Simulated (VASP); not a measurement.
# CaSe (Fm-3m) in VASP: further runs, part 2 of 2

VASP 6.6.1. The steps go on from the part before.

**3. G0W0 quasiparticle levels, PBE**

POSCAR reads:

```
CaSe
1.0
    0.0000000000      2.9675351259      2.9675351259
    2.9675351259      0.0000000000      2.9675351259
    2.9675351259      2.9675351259      0.0000000000
Ca Se
1 1
Direct
    0.0000000000      0.0000000000      0.0000000000
    0.5000000000      0.5000000000      0.5000000000
```

INCAR.step1 reads:

```
SYSTEM = CaSe
PREC = Accurate ; ENCUT = 500
EDIFF = 1E-8 ; ISMEAR = 0
SIGMA = 0.01 ; LREAL = .FALSE.
LASPH = .TRUE. ; NELM = 60
ALGO = Normal ; LWAVE = .TRUE.
LCHARG = .FALSE. ; GGA = PE
```

INCAR.step2 reads:

```
SYSTEM = CaSe
PREC = Accurate ; ENCUT = 500
EDIFF = 1E-8 ; ISMEAR = 0
SIGMA = 0.01 ; LREAL = .FALSE.
LASPH = .TRUE. ; NELM = 1
ALGO = Exact ; LWAVE = .TRUE.
LCHARG = .FALSE. ; GGA = PE
NBANDS = 77 ; LOPTICS = .TRUE.
ISTART = 1
```

INCAR.step3 reads:

```
SYSTEM = CaSe
PREC = Accurate ; ENCUT = 500
EDIFF = 1E-8 ; ISMEAR = 0
SIGMA = 0.01 ; LREAL = .FALSE.
LASPH = .TRUE. ; ALGO = EVGW0
LWAVE = .FALSE. ; LCHARG = .FALSE.
GGA = PE ; NELMGW = 1
NBANDS = 77 ; ENCUTGW = 150.0
NOMEGA = 96 ; PRECFOCK = Fast
ISTART = 1 ; NBANDSGW = 16
OMEGAMAX = 20
```

KPOINTS reads:

```
Automatic mesh
0
G
  4 4 4
  0 0 0
```

Potentials or basis: VASP PAW PBE potentials, release 64 (Ca_sv_GW, Se_GW).

Started as:

```bash
$ cat potpaw_PBE.64/Ca_sv_GW/POTCAR potpaw_PBE.64/Se_GW/POTCAR > POTCAR
$ cp INCAR.step1 INCAR
$ mpirun -np 1 vasp_std > vasp.out
$ cp INCAR.step2 INCAR
$ mpirun -np 1 vasp_std > vasp.out
$ cp INCAR.step3 INCAR
$ mpirun -np 1 vasp_std > vasp.out
```

OUTCAR:

```text
SYSTEM = CaSe
   PREC = Accurate
   ENCUT = 500
   EDIFF = 1E-8
   ISMEAR = 0
   LREAL = .FALSE.
   LASPH = .TRUE.
   GGA = PE
   NELMGW = 1
   ENCUTGW = 150.0
   PRECFOCK = Fast
   ISTART = 1

 ion  position               nearest neighbor table
   1  0.000  0.000  0.000-   2 2.97   2 2.97   2 2.97   2 2.97   2 2.97   2 2.97
   2  0.500  0.500  0.500-   1 2.97   1 2.97   1 2.97   1 2.97   1 2.97   1 2.97

  LATTYP: Found a face centered cubic cell.
 ALAT       =     5.9350702518

  Lattice vectors:

 A1 = (   0.0000000000,   2.9675351259,   2.9675351259)
 A2 = (   2.9675351259,   0.0000000000,   2.9675351259)
 A3 = (   2.9675351259,   2.9675351259,   0.0000000000)

Analysis of symmetry for initial positions (statically):
=====================================================================
 Subroutine PRICEL returns:
 Original cell was already a primitive cell.

 Routine SETGRP: Setting up the symmetry group for a
 face centered cubic supercell.

 Subroutine GETGRP returns: Found 48 space group operations
 (whereof 48 operations were pure point group operations)
 out of a pool of 48 trial point group operations.

The static configuration has the point symmetry O_h .

Analysis of symmetry for dynamics (positions and initial velocities):
=====================================================================
 Subroutine PRICEL returns:
 Original cell was already a primitive cell.

 Routine SETGRP: Setting up the symmetry group for a
 face centered cubic supercell.

 Subroutine GETGRP returns: Found 48 space group operations
 (whereof 48 operations were pure point group operations)
 out of a pool of 48 trial point group operations.

The dynamic configuration has the point symmetry O_h .

 Subroutine INISYM returns: Found 48 space group operations
 (whereof 48 operations are pure point group operations),
 and found     1 'primitive' translations

----------------------------------------------------------------------------------------

                                     Primitive cell

  volume of cell :      52.2658

  direct lattice vectors                    reciprocal lattice vectors
     0.000000000  2.967535126  2.967535126    -0.168490002  0.168490002  0.168490002
     2.967535126  0.000000000  2.967535126     0.168490002 -0.168490002  0.168490002
     2.967535126  2.967535126  0.000000000     0.168490002  0.168490002 -0.168490002

  length of vectors
     4.196728422  4.196728422  4.196728422     0.291833244  0.291833244  0.291833244

  position of ions in fractional coordinates (direct lattice)
     0.000000000  0.000000000  0.000000000
     0.500000000  0.500000000  0.500000000

  ion indices of the primitive-cell ions
   primitive index   ion index
                 1           1
                 2           2

----------------------------------------------------------------------------------------

 KPOINTS: Automatic mesh

Automatic generation of k-mesh.
 Grid dimensions read from file:
 generate k-points for:    4    4    4

 Generating k-lattice:

  Cartesian coordinates                     Fractional coordinates (reciprocal lattice)
    -0.042122501  0.042122501  0.042122501     0.250000000  0.000000000  0.000000000
     0.042122501 -0.042122501  0.042122501     0.000000000  0.250000000  0.000000000
     0.042122501  0.042122501 -0.042122501     0.000000000  0.000000000  0.250000000

  Length of vectors
     0.072958311  0.072958311  0.072958311

  Shift w.r.t. Gamma in fractional coordinates (k-lattice)
     0.000000000  0.000000000  0.000000000

 Subroutine IBZKPT returns following result:
 ===========================================

 Found      8 irreducible k-points:

 Following reciprocal coordinates:
            Coordinates               Weight
  0.000000  0.000000  0.000000      1.000000
  0.250000  0.000000  0.000000      8.000000
  0.500000  0.000000  0.000000      4.000000
  0.250000  0.250000  0.000000      6.000000
  0.500000  0.250000  0.000000     24.000000
 -0.250000  0.250000  0.000000     12.000000
  0.500000  0.500000  0.000000      3.000000
 -0.250000  0.500000  0.250000      6.000000
   k-points           NKPTS =      8   k-points in BZ     NKDIM =     64   number of bands    NBANDS=     77
   number of dos      NEDOS =    301   number of ions     NIONS =      2
   total plane-waves  NPLWV =  32768
   dimension x,y,z NGX =    32 NGY =   32 NGZ =   32
   dimension x,y,z NGXF=    64 NGYF=   64 NGZF=   64
   ions per type =               1   1
   NGX,Y,Z   is equivalent  to a cutoff of  12.68, 12.68, 12.68 a.u.
   NGXF,Y,Z  is equivalent  to a cutoff of  25.35, 25.35, 25.35 a.u.
 SYSTEM =  CaSe
   PREC   = accura    normal or accurate (medium, high low for compatibility)
   ISTART =      1    job   : 0-new  1-cont  2-samecut
   ICHARG =      0    charge: 1-file 2-atom 10-const
   ISPIN  =      1    spin polarized calculation?
   LNONCOLLINEAR =      F non collinear calculations
   LSORBIT =      F    spin-orbit coupling
   LASPH  =      T    aspherical Exc in radial PAW
   ENCUT  =  500.0 eV  36.75 Ry    6.06 a.u.   7.65  7.65  7.65*2*pi/ulx,y,z
   NELM   =     60;   NELMIN=  2; NELMDL=  0     # of ELM steps
   EDIFF  = 0.1E-07   stopping-criterion for ELM
   LREAL  =      F    real-space projection
   EDIFFG = 0.1E-06   stopping-criterion for IOM
   NSW    =      0    number of steps for IOM
   IBRION =     -1    ionic relax: 0-MD 1-quasi-New 2-CG
   NFREE  =      0    steps in history (QN), initial steepest desc. (CG)
   ISIF   =      0    stress and relaxation
   ISYM   =      3    0-nonsym 1-usesym 2-fastsym
   POTIM  = 0.5000    time-step for ionic-motion
   TEBEG  =    0.0;   TEEND  =   0.0 temperature during run
   PSTRESS=    0.0 pullay stress
   NELECT =      16.0000    total number of electrons
   NUPDOWN=      -1.0000    fix difference up-down
   EMIN   =  10.00;   EMAX   =-10.00  energy-range for DOS
   EFERMI =   0.00;   METHOD = LEGACY
   ISMEAR =     0;   SIGMA  =   0.01  broadening in eV -4-tet -1-fermi 0-gaus
   EFERMI_NEDOS =   21; number of points for ismear=-14 and -15
   IALGO  =     38    algorithm
   IMIX   =      4    mixing-type and parameters
     AMIX     =   0.40;   BMIX     =  1.00
     AMIX_MAG =   1.60;   BMIX_MAG =  1.00
  volume/ion in A,a.u.               =      26.13       176.35
  Fermi-wavevector in a.u.,A,eV,Ry     =   1.103339  2.085008 16.563146  1.217357
  Thomas-Fermi vector in A             =   2.239796
   LORBIT       =      0    0 simple, 1 ext, 2 COOP (PROOUT), +10 PAW based schemes
   GGA     = PE    functional components
   LHFCALC =     T    Hartree Fock is set to
   PRECFOCK=fast      Normal, Fast or Accurate (Low or Medium for compatibility)
   ENCUT4O =  -1.0   cutoff for four orbital integrals eV
   NKREDX  =     1    reduce k-point grid by
   NKREDY  =     1    reduce k-point grid by
   NKREDZ  =     1    reduce k-point grid by
   AEXX    =    1.0000 exact exchange contribution
   HFSCREEN=    0.0000 screening length (either q_TF or 0.3 A-1)
   HFSCREENC=   0.0000 screening length for correlation (either q_TF or 0.3 A-1)
   ENCUTFOCK=  -1.0 apply spherical cutoff to Coloumb kernel
   IVDW    =     0    specifies the selected vdW correction
   LEPSILON=     F    determine dielectric tensor
   LRPA    =     F    only Hartree local field effects (RPA)
   LRPAFORCE           =     F    calculate RPA forces
   ENCUTGW             = 150.0    cutoff for response function in eV
   ENCUTGWSOFT         = 120.0    soft cutoff for Coulomb kernel in GW response function in eV
   ENCUTLF             =  -1.0    cutoff for local field effects
   NELMGW              =     1    number of iterations in solving QP/BSE equation
   NELMHF              =     1    number of iterations in the inner HF iteration
   NKREDLFX            =     1    NKREDLFY  =   1   NKREDLFZ  =   1
 non-spin polarized calculation
 Gauss-broadening in eV      SIGMA  =   0.01
  energy-cutoff  :      500.00
  volume of cell :       52.27
 maximum number of plane-waves:      1363
 NGX is ok and might be reduce to    32
  NGX = 18; NGY = 18; NGZ = 18
   NGX = 15   NGY = 15   NGZ = 15
 maximum number of plane-waves:       229
 NGX is ok and might be reduce to    18

 QP shifts <psi_nk| G(iteration)W_0 |psi_nk>: iteration 1
 for sc-GW calculations column KS-energies equals QP-energies in previous step
 and V_xc(KS)=  KS-energies - (<T + V_ion + V_H > + <T+V_H+V_ion>^1  + <V_x>^1)

 k-point   1 :       0.0000    0.0000    0.0000
  band No.  KS-energies  QP-energies   sigma(KS)   V_xc(KS)     V^pw_x(r,r')   Z            occupation Imag(sigma)

      1     -36.2093     -37.1903     -22.3943     -20.7303     -34.4490       0.5896       2.0000       0.5750
      2     -17.1994     -18.8225     -22.2852     -19.9505     -27.8729       0.6952       2.0000       0.1756
      3     -17.1994     -18.8225     -22.2852     -19.9505     -27.8729       0.6952       2.0000       0.1756
      4     -17.1994     -18.8225     -22.2852     -19.9505     -27.8729       0.6952       2.0000       0.1756
      5      -8.1614      -8.7917     -13.3718     -12.4507     -19.8103       0.6843       2.0000       1.0954
      6       3.5954       2.8849     -13.0094     -12.0889     -14.7523       0.7719       2.0000       0.0484
[... 8 lines left out ...]
     15      13.2847      13.2533      -6.3953      -6.3553      -1.5805       0.7853       0.0000      -0.3753
     16      15.8240      17.4027     -11.6957     -13.8730      -5.9229       0.7251       0.0000      -0.6571
[... 124 lines left out ...]
      1     -36.2007     -37.1915     -22.3980     -20.7436     -34.4576       0.5989       2.0000       0.5859
      2     -17.2540     -18.8775     -22.2045     -19.8450     -27.8066       0.6881       2.0000       0.1922
      3     -17.2540     -18.8775     -22.2045     -19.8450     -27.8066       0.6881       2.0000       0.1922
      4     -17.2367     -18.8392     -22.1928     -19.8734     -27.8182       0.6909       2.0000       0.1977
      5      -7.5090      -8.0710     -13.8527     -13.0209     -20.0092       0.6757       2.0000       0.9298
      6       1.6315       0.7451     -12.0697     -10.8808     -14.2724       0.7455       2.0000       0.0639
[... 8 lines left out ...]
     15      12.5072      12.9743      -8.7994      -9.4252      -4.1582       0.7464       0.0000      -0.1897
     16      13.0647      14.2171     -10.4897     -12.0955      -5.3204       0.7177       0.0000      -0.2813
```

Wall time 88 s (1 thread of Intel Xeon 6975P-C (Granite Rapids), shared host); peak memory 0.56 GiB.

What came out:

```
Quasiparticle gap                                   : 3.60 eV
Least direct quasiparticle gap                      : 4.49 eV
Band gap of the starting levels on the mesh         : 2.05 eV
Least direct gap of the starting levels on the mesh : 2.97 eV
```

Caveat: the k points lie up to 0.46 Å⁻¹ apart; bands, screening cutoff and mesh are small and nothing is extrapolated, so the quasiparticle values aren't converged.
